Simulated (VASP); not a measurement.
# TaS2 in VASP: single point with PBE

Aim: the single point of TaS2 with PBE.

All numbers are computed with VASP 6.6.1; they aren't measurements. Logs are shortened: lines on timing, memory, paths and dates and some standing lists are left out, and cuts for length are marked.

**1. The cell of the first run**

The cell holds a slab with vacuum, 3 atoms: a = 3.324 Å, b = 3.324 Å, c = 26.320 Å, α = 90.00°, β = 90.00°, γ = 120.00°.

**2. Single point, PBE**

Input file INCAR:

```
PREC     = Accurate       # precision mode
ENCUT    = 400            # plane-wave cutoff, eV
EDIFF    = 1E-6           # SCF threshold, eV
ISMEAR   = 0              # smearing method
SIGMA    = 0.04           # smearing width, eV
LREAL    = False          # projectors in reciprocal space
LASPH    = True           # aspherical terms in the spheres
NELM     = 120            # most SCF steps
ALGO     = Normal         # electronic algorithm
ISIF     = 2              # what is computed and relaxed
LWAVE    = False          # write WAVECAR
LCHARG   = True           # write CHGCAR
LDIPOL   = True         
IDIPOL   = 3            
DIPOL    = 0.5 0.5 0.347
GGA      = PE             # functional
LELF     = True           # ELF
LVHAR    = True         
LVACPOTAV= True         
NBANDS   = 18             # bands
GGA_COMPAT= False        
NELMDL   = -8
```

Input file KPOINTS:

```
regular mesh
0
Gamma
  12 12 1
```

Input file POSCAR:

```
TaS2
1.0
    3.3241200665      0.0000000000      0.0000000000
   -1.6620600333      2.8787724228      0.0000000000
    0.0000000000      0.0000000000     26.3200000000
S Ta
2 1
Direct
    0.6666666667      0.3333333333      0.2871731245
    0.6666666667      0.3333333333      0.4063656009
    0.3333333333      0.6666666667      0.3467166663
```

Potentials or basis: VASP PAW PBE potentials, release 64 (S, Ta_pv).

Started as:

```bash
cat potpaw_PBE.64/S/POTCAR potpaw_PBE.64/Ta_pv/POTCAR > POTCAR
mpirun -np 1 vasp_std > vasp.out
```

OUTCAR:

```text
PREC = Accurate
   ENCUT = 400
   EDIFF = 1E-6
   ISMEAR = 0
   LREAL = False
   LASPH = True
   NELM = 120
   ISIF = 2
   GGA = PE
   NELMDL = -8

 ion  position               nearest neighbor table
   1  0.667  0.333  0.287-   3 2.48   3 2.48   3 2.48
   2  0.667  0.333  0.406-   3 2.48   3 2.48   3 2.48
   3  0.333  0.667  0.347-   1 2.48   1 2.48   1 2.48   2 2.48   2 2.48   2 2.48

  LATTYP: Found a hexagonal cell.
 ALAT       =     3.3241200665
 C/A-ratio  =     7.9178848758

  Lattice vectors:

 A1 = (   3.3241200665,   0.0000000000,   0.0000000000)
 A2 = (  -1.6620600333,   2.8787724228,   0.0000000000)
 A3 = (   0.0000000000,   0.0000000000,  26.3200000000)

Analysis of symmetry for initial positions (statically):
=====================================================================
 Subroutine PRICEL returns:
 Original cell was already a primitive cell.

 Routine SETGRP: Setting up the symmetry group for a
 hexagonal supercell.

 Subroutine GETGRP returns: Found  6 space group operations
 (whereof  6 operations were pure point group operations)
 out of a pool of 24 trial point group operations.

The static configuration has the point symmetry C_3v.

Analysis of symmetry for dynamics (positions and initial velocities):
=====================================================================
 Subroutine PRICEL returns:
 Original cell was already a primitive cell.

 Routine SETGRP: Setting up the symmetry group for a
 hexagonal supercell.

 Subroutine GETGRP returns: Found  6 space group operations
 (whereof  6 operations were pure point group operations)
 out of a pool of 24 trial point group operations.

The dynamic configuration has the point symmetry C_3v.

 Subroutine INISYM returns: Found  6 space group operations
 (whereof  6 operations are pure point group operations),
 and found     1 'primitive' translations

----------------------------------------------------------------------------------------

                                     Primitive cell

  volume of cell :     251.8662

  direct lattice vectors                    reciprocal lattice vectors
     3.324120066  0.000000000  0.000000000     0.300831492  0.173685143  0.000000000
    -1.662060033  2.878772423  0.000000000     0.000000000  0.347370286  0.000000000
     0.000000000  0.000000000 26.320000000     0.000000000  0.000000000  0.037993921

  length of vectors
     3.324120066  3.324120067 26.320000000     0.347370286  0.347370286  0.037993921

  position of ions in fractional coordinates (direct lattice)
     0.666666667  0.333333333  0.287173125
     0.666666667  0.333333333  0.406365601
     0.333333333  0.666666667  0.346716666

  ion indices of the primitive-cell ions
   primitive index   ion index
                 1           1
                 2           2
                 3           3

----------------------------------------------------------------------------------------

 KPOINTS: regular mesh

Automatic generation of k-mesh.
 Grid dimensions read from file:
 generate k-points for:   12   12    1

 Generating k-lattice:

  Cartesian coordinates                     Fractional coordinates (reciprocal lattice)
     0.025069291  0.014473762  0.000000000     0.083333333 -0.000000000  0.000000000
     0.000000000  0.028947524  0.000000000     0.000000000  0.083333333  0.000000000
     0.000000000  0.000000000  0.037993921     0.000000000  0.000000000  1.000000000

  Length of vectors
     0.028947524  0.028947524  0.037993921

  Shift w.r.t. Gamma in fractional coordinates (k-lattice)
     0.000000000  0.000000000  0.000000000

 Subroutine IBZKPT returns following result:
 ===========================================

 Found     19 irreducible k-points:

 Following reciprocal coordinates:
            Coordinates               Weight
  0.000000  0.000000  0.000000      1.000000
  0.083333  0.000000  0.000000      6.000000
  0.166667  0.000000  0.000000      6.000000
  0.250000  0.000000  0.000000      6.000000
  0.333333  0.000000  0.000000      6.000000
  0.416667  0.000000  0.000000      6.000000
[... 11 lines left out ...]
  0.333333  0.250000  0.000000     12.000000
  0.333333  0.333333  0.000000      2.000000
   k-points           NKPTS =     19   k-points in BZ     NKDIM =     19   number of bands    NBANDS=     18
   number of dos      NEDOS =    301   number of ions     NIONS =      3
   total plane-waves  NPLWV = 103680
   dimension x,y,z NGX =    24 NGY =   24 NGZ =  180
   dimension x,y,z NGXF=    48 NGYF=   48 NGZF=  360
   ions per type =               2   1
   NGX,Y,Z   is equivalent  to a cutoff of  12.00, 12.00, 11.37 a.u.
   NGXF,Y,Z  is equivalent  to a cutoff of  24.01, 24.01, 22.74 a.u.
 SYSTEM =  unknown system
   PREC   = accura    normal or accurate (medium, high low for compatibility)
   ISTART =      0    job   : 0-new  1-cont  2-samecut
   ICHARG =      2    charge: 1-file 2-atom 10-const
   ISPIN  =      1    spin polarized calculation?
   LNONCOLLINEAR =      F non collinear calculations
   LSORBIT =      F    spin-orbit coupling
   LASPH  =      T    aspherical Exc in radial PAW
   ENCUT  =  400.0 eV  29.40 Ry    5.42 a.u.   5.42  5.42 42.92*2*pi/ulx,y,z
   NELM   =    120;   NELMIN=  2; NELMDL= -8     # of ELM steps
   EDIFF  = 0.1E-05   stopping-criterion for ELM
   LREAL  =      F    real-space projection
   EDIFFG = 0.1E-04   stopping-criterion for IOM
   NSW    =      0    number of steps for IOM
   IBRION =     -1    ionic relax: 0-MD 1-quasi-New 2-CG
   NFREE  =      0    steps in history (QN), initial steepest desc. (CG)
   ISIF   =      2    stress and relaxation
   ISYM   =      2    0-nonsym 1-usesym 2-fastsym
   POTIM  = 0.5000    time-step for ionic-motion
   TEBEG  =    0.0;   TEEND  =   0.0 temperature during run
   PSTRESS=    0.0 pullay stress
   NELECT =      23.0000    total number of electrons
   NUPDOWN=      -1.0000    fix difference up-down
   EMIN   =  10.00;   EMAX   =-10.00  energy-range for DOS
   EFERMI =   0.00;   METHOD = LEGACY
   ISMEAR =     0;   SIGMA  =   0.04  broadening in eV -4-tet -1-fermi 0-gaus
   EFERMI_NEDOS =   21; number of points for ismear=-14 and -15
   IALGO  =     38    algorithm
   IMIX   =      4    mixing-type and parameters
     AMIX     =   0.40;   BMIX     =  1.00
     AMIX_MAG =   1.60;   BMIX_MAG =  1.00
  volume/ion in A,a.u.               =      83.96       566.56
  Fermi-wavevector in a.u.,A,eV,Ry     =   0.737215  1.393134  7.394574  0.543486
  Thomas-Fermi vector in A             =   1.830842
   LORBIT       =      0    0 simple, 1 ext, 2 COOP (PROOUT), +10 PAW based schemes
   GGA     = PE    functional components
   LHFCALC =     F    Hartree Fock is set to
   AEXX    =    0.0000 exact exchange contribution
   IVDW    =     0    specifies the selected vdW correction
   LEPSILON=     F    determine dielectric tensor
   LRPA    =     F    only Hartree local field effects (RPA)
 non-spin polarized calculation
 Gauss-broadening in eV      SIGMA  =   0.04
  energy-cutoff  :      400.00
  volume of cell :      251.87
 maximum number of plane-waves:      4655
 NGX is ok and might be reduce to    24
   NGX = 11   NGY = 11   NGZ = 85

 dipolmoment           0.000000      0.000000     -0.000095 electrons x Angstroem

 number of electron      22.9999997 magnetization

 dipolmoment           0.000000      0.000000      0.000342 electrons x Angstroem

 Free energy of the ion-electron system (eV)
  ---------------------------------------------------
  ext. energy  EPLUGINS =         0.00000000
  ---------------------------------------------------
  free energy    TOTEN  =       -23.21476139 eV

  energy without entropy =      -23.21318750  energy(sigma->0) =      -23.21397445

 E-fermi :  -3.4528     XC(G=0):  -2.8124

 val. band max:       -3.5096115601   @ k =   0.1667   0.1667   0.0000
 cond. band min:      -3.4464278848   @ k =   0.2500   0.0000   0.0000
 fundamental gap:      0.0631836753
 Fermi energy:        -3.4528187780

 k-point     1 :       0.0000    0.0000    0.0000
  band No.  band energies     occupation
      1     -37.9923      2.00000
      2     -37.8809      2.00000
      3     -37.8809      2.00000
      4     -17.4765      2.00000
      5     -15.9326      2.00000
      6      -9.0506      2.00000
[... 10 lines left out ...]
     17       1.2118      0.00000
     18       2.1435      0.00000

 k-point     2 :       0.0833    0.0000    0.0000
  band No.  band energies     occupation
      1     -37.9884      2.00000
      2     -37.9019      2.00000
      3     -37.8857      2.00000
      4     -17.3783      2.00000
      5     -15.9026      2.00000
      6      -8.9302      2.00000
[... 10 lines left out ...]
     17       1.6503      0.00000
     18       2.2732      0.00000

 k-point     3 :       0.1667    0.0000    0.0000
  band No.  band energies     occupation
      1     -37.9778      2.00000
      2     -37.9586      2.00000
      3     -37.8988      2.00000
      4     -17.1004      2.00000
      5     -15.8177      2.00000
      6      -8.6028      2.00000
[... 10 lines left out ...]
     17       2.4023      0.00000
     18       2.6414      0.00000

 k-point     4 :       0.2500    0.0000    0.0000
  band No.  band energies     occupation
      1     -38.0350      2.00000
      2     -37.9631      2.00000
      3     -37.9166      2.00000
      4     -16.6940      2.00000
      5     -15.6944      2.00000
      6      -8.2567      2.00000
[... 270 lines left out ...]
      4     -15.7558      2.00000
      5     -15.3975      2.00000
      6      -8.4667      2.00000
[... 10 lines left out ...]
     17       3.6552      0.00000
     18       4.6220      0.00000

 k-point    18 :       0.3333    0.2500    0.0000
  band No.  band energies     occupation
      1     -38.1327      2.00000
      2     -38.0398      2.00000
      3     -37.9284      2.00000
      4     -15.5606      2.00000
      5     -15.3320      2.00000
      6      -8.4245      2.00000
[... 10 lines left out ...]
     17       3.2481      0.00000
     18       4.4433      0.00000

 k-point    19 :       0.3333    0.3333    0.0000
  band No.  band energies     occupation
      1     -38.1101      2.00000
      2     -38.0750      2.00000
      3     -37.9264      2.00000
      4     -15.4899      2.00000
      5     -15.3045      2.00000
      6      -8.4054      2.00000
[... 10 lines left out ...]
     17       3.5783      0.00000
     18       3.7990      0.00000

------------------------ aborting loop because EDIFF is reached ----------------------------------------

  FORCE on cell =-STRESS in cart. coord.  units (eV):
  Direction    XX          YY          ZZ          XY          YZ          ZX
  --------------------------------------------------------------------------------------
  -------------------------------------------------------------------------------------
  Total        0.4358893      0.4358893      0.0137953     -0.0000000      0.0000000      0.0000000
  in kB        2.7727896      2.7727896      0.0877549     -0.0000000      0.0000000      0.0000000
  external PRESSURE =       1.8777780 kB  Pullay stress =       0.0000000 kB

 VOLUME and BASIS-vectors are now :
 -----------------------------------------------------------------------------
  energy-cutoff  :      400.00
  volume of cell :      251.87
      direct lattice vectors                 reciprocal lattice vectors
     3.324120066  0.000000000  0.000000000     0.300831492  0.173685143  0.000000000
    -1.662060033  2.878772423  0.000000000     0.000000000  0.347370286  0.000000000
     0.000000000  0.000000000 26.320000000     0.000000000  0.000000000  0.037993921

 POSITION                                       TOTAL-FORCE (eV/Angst)
 -----------------------------------------------------------------------------------
      1.66206      0.95959      7.55840         0.000000     -0.000000     -0.028409
      1.66206      0.95959     10.69554         0.000000     -0.000000     -0.003671
     -0.00000      1.91918      9.12558        -0.000000      0.000000      0.032080
 -----------------------------------------------------------------------------------
    total drift:                               -0.000000      0.000000      0.000586

  FREE ENERGIE OF THE ION-ELECTRON SYSTEM (eV)
  ---------------------------------------------------
  free  energy   TOTEN  =       -23.2147613945 eV

  energy  without entropy=      -23.2131874978  energy(sigma->0) =      -23.21397445

 vacuum level on the upper side and lower side of the slab         2.444         2.437
```

It took 3.5 min on 1 thread of AMD EPYC 7R13, shared host; peak memory 0.29 GiB.

What came out:

| Property | Result |
| --- | --- |
| Free energy | -23.2148 eV |
| Largest force | 0.032 eV/Å |
| Band gap on the k mesh | zero (an odd number of electrons rules out a gap without spin polarisation) |

Forces in eV/Å, atoms in the order of the input:
```
S    0.000  0.000 -0.028
S    0.000  0.000 -0.004
Ta   0.000  0.000  0.032
```

Caveat: spin-orbit coupling is left out, which moves the levels of the heavy elements.
